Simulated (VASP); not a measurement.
Write the native input for VASP 6.6.1 that does the following.

* Task: single point
* Functional: PBE0
* Potentials or basis: VASP PAW PBE potentials, release 64 (Sr_sv, O)
* Cutoff: 520 eV
* k mesh: 2 × 2 × 2
* Occupations: gaussian, width 0.01 eV
* Spin: no spin polarisation
* Dipole correction: no
* Grid for exact exchange (PRECFOCK): Normal
* Further INCAR settings: ALGO = Normal; EDIFF = 1e-06; NBANDS = 15
* Share of exact exchange: 0.25

Crystal: SrO.

```
Sr O
1.0
     0.00000    2.53626    2.53626
     2.53626    0.00000    2.53626
     2.53626    2.53626    0.00000
Sr O
1 1
Direct
  0.00000 0.00000 0.00000
  0.50000 0.50000 0.50000
```

The input as run:

POSCAR

```
SrO
1.0
    0.0000000000      2.5362627370      2.5362627370
    2.5362627370      0.0000000000      2.5362627370
    2.5362627370      2.5362627370      0.0000000000
Sr O
1 1
Direct
    0.0000000000      0.0000000000      0.0000000000
    0.5000000000      0.5000000000      0.5000000000
```

INCAR.step1

```
PREC     = Accurate       # precision mode
ENCUT    = 520            # plane-wave cutoff, eV
EDIFF    = 1E-5           # SCF threshold, eV
ISMEAR   = 0              # smearing method
SIGMA    = 0.01           # smearing width, eV
LREAL    = F              # projectors in reciprocal space
LASPH    = T              # aspherical terms in the spheres
NELM     = 120            # most SCF steps
ALGO     = Normal         # electronic algorithm
ISIF     = 2              # what is computed and relaxed
LWAVE    = T              # write WAVECAR
LCHARG   = F              # write CHGCAR
GGA      = PE             # functional
NBANDS   = 15             # bands
GGA_COMPAT= F
```

INCAR.step2

```
PREC     = Accurate       # precision mode
ENCUT    = 520            # plane-wave cutoff, eV
EDIFF    = 1E-6           # SCF threshold, eV
ISMEAR   = 0              # smearing method
SIGMA    = 0.01           # smearing width, eV
LREAL    = F              # projectors in reciprocal space
LASPH    = T              # aspherical terms in the spheres
NELM     = 120            # most SCF steps
ALGO     = Normal         # electronic algorithm
ISIF     = 2              # what is computed and relaxed
LWAVE    = F              # write WAVECAR
LCHARG   = F              # write CHGCAR
GGA      = PE             # functional
LHFCALC  = T              # exact exchange
AEXX     = 0.25           # exact-exchange fraction
PRECFOCK = Normal       
ISTART   = 1            
NBANDS   = 15             # bands
GGA_COMPAT= F
```

KPOINTS

```
regular mesh
0
Gamma
  2 2 2
```

Potentials or basis: VASP PAW PBE potentials, release 64 (Sr_sv, O).

Run with:

```console
$ cat potpaw_PBE.64/Sr_sv/POTCAR potpaw_PBE.64/O/POTCAR > POTCAR
$ cp INCAR.step1 INCAR
$ mpirun -np 1 vasp_std > vasp.out
$ cp INCAR.step2 INCAR
$ mpirun -np 1 vasp_std > vasp.out
```

Results of the run:

| Item | Value |
| --- | --- |
| Pressure | 5.1 GPa |
| Band gap on the k mesh | 5.48 eV (least direct gap 5.55 eV) |

Caveat: the k points lie up to 1.07 Å⁻¹ apart; the PAW data sets were made with another functional, which shifts forces and pressure a little.

It took 17 s on 1 thread of Intel Xeon 8481C, with other jobs on the host, peak memory 0.17 GiB.
